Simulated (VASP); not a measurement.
Wanted: the native input for a VASP 6.6.1 run.

```
Task                   : relaxation of cell and atoms
Functional             : PBEsol
Potentials or basis    : VASP PAW PBE potentials, release 64 (Rb_sv)
Cutoff                 : 600 eV
k mesh                 : 11 × 11 × 11
Occupations            : fermi-dirac, width 0.05 eV
Spin                   : no spin polarisation
Target pressure        : 2 GPa
Dipole correction      : no
Further INCAR settings : ALGO = Normal; EDIFF = 1e-06; IBRION = 2; EDIFFG = -0.005; NSW = 32; ISIF = 3
```

The structure of Rb lies in POSCAR:

```
Rb
1.0
    0.0000000000      3.1164797026      3.1164797026
    3.1164797026      0.0000000000      3.1164797026
    3.1164797026      3.1164797026      0.0000000000
Rb
1
Direct
    0.0000000000      0.0000000000      0.0000000000
```

This isn't the form of Rb at room conditions, which is bcc.

One way to write it, as run:

INCAR

```
PREC     = Accurate       # precision mode
ENCUT    = 600            # plane-wave cutoff, eV
EDIFF    = 1E-6           # SCF threshold, eV
ISMEAR   = -1             # smearing method
SIGMA    = 0.05           # smearing width, eV
LREAL    = False          # projectors in reciprocal space
LASPH    = True           # aspherical terms in the spheres
NELM     = 60             # most SCF steps
ALGO     = Normal         # electronic algorithm
ISIF     = 3              # what is computed and relaxed
LWAVE    = False          # write WAVECAR
LCHARG   = False          # write CHGCAR
GGA      = PS             # functional
IBRION   = 2              # ionic algorithm
NSW      = 32             # ionic steps
EDIFFG   = -0.005         # ionic threshold
PSTRESS  = 20.0
```

KPOINTS

```
Automatic mesh
0
Gamma
  11 11 11
```

Potentials or basis: VASP PAW PBE potentials, release 64 (Rb_sv).

Run with:

```console
$ cat potpaw_PBE.64/Rb_sv/POTCAR > POTCAR
$ mpirun -np 1 vasp_std > vasp.out
```

Results of the run:

The relaxed volume is 60.49 Å³/atom, the relaxed cell is a = 4.406 Å, b = 4.406 Å, c = 4.406 Å, α = 60.00°, β = 60.00°, γ = 60.00° and the space group after relaxing (to 0.1 Å) is Fm-3m (No. 225). The energy change on relaxing (the run minimises the enthalpy) is +0.6 meV/atom. The ionic steps are 2 and the pressure after relaxing is 2.0 GPa. The band gap on the k mesh is zero (an odd number of electrons rules out a gap without spin polarisation).

Caveat: the cell is relaxed towards a set pressure, so the run minimises the enthalpy, not the energy; the PAW data sets were made with another functional, which shifts forces and pressure a little.

Run time: 19 s on 1 thread of Intel(R) Xeon(R) 6975P-C (Granite Rapids) (shared host), peak memory 0.21 GiB.
